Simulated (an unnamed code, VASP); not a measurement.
## BaGa2N2 in VASP and in the unnamed code

```
CELL_PARAMETERS angstrom
2.27279 3.93659 0.00000
-2.27279 3.93659 0.00000
0.00000 0.00000 4.91748
ATOMIC_POSITIONS crystal
N 0.33330 0.33340 0.12320
N 0.66670 0.66660 0.87680
Ba 0.00000 0.00000 0.00000
Ga 0.33330 0.33340 0.46800
Ga 0.66670 0.66660 0.53200
```

Alike in both runs: task single point; functional RPBE; k mesh 5 × 5 × 4; no spin polarisation.

```csv
,VASP,unnamed code
version,VASP 6.6.1,unnamed code
potentials or method,"VASP PAW PBE potentials, release 64 (N, Ba_sv, Ga_d)",PAW plane waves
plane-wave cutoff (eV),520,550
occupations,"fermi-dirac, width 0.1 eV",fermi-dirac
valence electrons in the cell,46,46
```

```csv
,VASP,unnamed code,unnamed code less VASP
gap on the k mesh at the Fermi level (eV),none,none,-
pressure (GPa),18.7,17.9,-0.81
"traceless stress, the component that is largest in VASP (GPa)",13.29,14.61,+1.313
rms of the force components (eV/Å),1.422,1.529,+0.1067
```

VASP's potentials were made for PBE, not for RPBE. Atom by atom the forces differ by 0.108 eV/Å (rms over components). A gap of «none» marks a metal or a gap that the smearing closes. The unnamed code's warnings: structure snapped to symmetry.

Spin-orbit coupling is off throughout.
